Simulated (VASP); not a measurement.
Write the native input for VASP 6.6.1 that does the following.

```yaml
Task: single point
Functional: r2SCAN
Dispersion: rVV10
Potentials_or_basis: VASP PAW PBE potentials, release 64 (Ru_pv)
Cutoff: 550 eV
k_mesh: 18 × 18 × 10
Occupations: gaussian, width 0.1 eV
Spin: no spin polarisation
Dipole_correction: no
Further_INCAR_settings: ALGO = Normal; EDIFF = 1e-06; NBANDS = 21
```

The system is Ru.

```xyz
2
Lattice="2.6962 0.0000 0.0000 -1.3481 2.3349 0.0000 0.0000 0.0000 4.2585" Properties=species:S:1:pos:R:3 pbc="T T T"
Ru    0.0000    1.5566    1.0646
Ru    1.3481    0.7783    3.1939
```

One way to write it, as run:

POSCAR

```
Ru
1.0
    2.6961524711      0.0000000000      0.0000000000
   -1.3480762356      2.3349365325      0.0000000000
    0.0000000000      0.0000000000      4.2585107583
Ru
2
Direct
    0.3333333333      0.6666666667      0.2500000000
    0.6666666667      0.3333333333      0.7500000000
```

INCAR.step1

```
PREC = Accurate
ENCUT = 550
ISMEAR = 0
SIGMA = 0.1
LREAL = F
LASPH = T
NELM = 120
NBANDS = 21
GGA = PE
ALGO = Normal
EDIFF = 1E-5
LWAVE = T
LCHARG = F
GGA_COMPAT = F
```

INCAR.step2

```
PREC = Accurate
ENCUT = 550
EDIFF = 1E-6
ISMEAR = 0
SIGMA = 0.1
LREAL = F
LASPH = T
NELM = 120
ALGO = Normal
ISIF = 2
LWAVE = F
LCHARG = F
METAGGA = R2SCAN
LMIXTAU = T
LUSE_VDW = T
IVDW_NL = 2
BPARAM = 11.95
CPARAM = 0.0093
NBANDS = 21
ISTART = 1
GGA_COMPAT = F
```

KPOINTS

```
regular mesh
0
Gamma
  18 18 10
```

Potentials or basis: VASP PAW PBE potentials, release 64 (Ru_pv).

The run is started by

```console
$ cat potpaw_PBE.64/Ru_pv/POTCAR > POTCAR
$ cp INCAR.step1 INCAR
$ mpirun -np 1 vasp_std > vasp.out
$ cp INCAR.step2 INCAR
$ mpirun -np 1 vasp_std > vasp.out
```

Results of the run:

| Item | Value |
| --- | --- |
| Pressure | 1.6 GPa |
| Band gap on the k mesh | zero (bands 14 and 15 overlap by 3.32 eV) |

Caveat: the PAW data sets were made with another functional, which shifts forces and pressure a little.

Wall time 9.5 min on 1 thread of Intel(R) Xeon(R) Processor (Emerald Rapids) (shared host), peak memory 0.33 GiB.
